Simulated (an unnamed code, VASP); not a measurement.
**SiC in VASP and in the unnamed code**

Contents of INCAR:

```
ALGO = Normal
EDIFF = 1E-7
EDIFFG = -0.02
ENCUT = 520
GGA = PE
IBRION = 2
ISIF = 2
ISMEAR = -1
KPAR = 2
LASPH = True
LCHARG = False
LREAL = False
LWAVE = False
NELM = 60
NSW = 80
PREC = Accurate
SIGMA = 0.02
```

The input KPOINTS:

```
k-points
0
Gamma
  10 10 2
```

POSCAR

```
SiC
1.0
    1.5389000000     -2.6675000000      0.0000000000
    1.5389000000      2.6675000000      0.0000000000
    0.0000000000      0.0000000000     15.1219000000
Si C
6 6
Direct
    0.1673000000      0.8327000000      0.8580000000
    0.8327000000      0.1673000000      0.3580000000
    0.5007000000      0.4993000000      0.5241000000
    0.4993000000      0.5007000000      0.0241000000
    0.8357000000      0.1643000000      0.6912400000
    0.1643000000      0.8357000000      0.1912400000
    0.4960000000      0.5040000000      0.6503000000
    0.5040000000      0.4960000000      0.1503000000
    0.1600000000      0.8400000000      0.9817000000
    0.8400000000      0.1600000000      0.4817000000
    0.8290000000      0.1710000000      0.8168000000
    0.1710000000      0.8290000000      0.3168000000
```

Input for the unnamed code:

```yaml
crystal:
  lattice:
    - [1.5389, -2.6675, 0.0]
    - [1.5389, 2.6675, 0.0]
    - [0.0, 0.0, 15.1219]
  atoms:
    - { symbol: Si, position: [0.1673, 0.8327, 0.858] }
    - { symbol: Si, position: [0.8327, 0.1673, 0.358] }
    - { symbol: Si, position: [0.5007, 0.4993, 0.5241] }
    - { symbol: Si, position: [0.4993, 0.5007, 0.0241] }
    - { symbol: Si, position: [0.8357, 0.1643, 0.69124] }
    - { symbol: Si, position: [0.1643, 0.8357, 0.19124] }
    - { symbol: C, position: [0.496, 0.504, 0.6503] }
    - { symbol: C, position: [0.504, 0.496, 0.1503] }
    - { symbol: C, position: [0.16, 0.84, 0.9817] }
    - { symbol: C, position: [0.84, 0.16, 0.4817] }
    - { symbol: C, position: [0.829, 0.171, 0.8168] }
    - { symbol: C, position: [0.171, 0.829, 0.3168] }
kpoints:
  mp_grid: { grid: [10, 10, 2] }
scf:
  occupations: { method: fermi_dirac, width: 0.02 }
hamiltonian:
  xc: pbe
  pseudopotentials: { kind: paw, frozen_core: stored }
output:
  forces: true
  stress: true
  populations: true
  efg: {}
relax:
  f_tol: 0.02
  max_steps: 60
```

Alike in both runs: task relaxation of the atoms; functional PBE; k mesh 10 × 10 × 2; occupations fermi-dirac, width 0.02 eV; no spin polarisation.

|  | VASP | unnamed code |
| --- | --- | --- |
| version | VASP 6.6.1 | unnamed code |
| potentials or method | VASP PAW PBE potentials, release 64 (Si, C) | plane-wave PAW, scalar-relativistic |
| plane-wave cutoff (eV) | 520 | 420 |
| valence electrons in the cell | 48 | 48 |

```csv
,VASP,unnamed code,unnamed code less VASP
"gap on the k mesh at the Fermi level, each at its own relaxed structure (eV)",2.02,2.02,+0.003
```

The unnamed code's warnings: stress scf threshold loose.

How long it took:

|  | VASP | unnamed code |
| --- | --- | --- |
| wall time | not given | 42 s |
| run on | 2 cores (one MPI rank each) | 1 thread |
| processor | Intel Xeon Platinum 8488C (Sapphire Rapids) | AMD EPYC 9R14 (Zen 4) |
| launch command | `mpirun -np 2 vasp_std > vasp.out` | `dft run input.yaml --threads 1 --pin off --max-ram 3072MiB --backend cpu --events-out ev --progress --plain --runs-dir out` |

Each time is that of a single run on a shared host, so it is rough. The unnamed code's time covers its whole relaxation, of 4 steps. The unnamed code was a development build. These times show the scale of the cost.
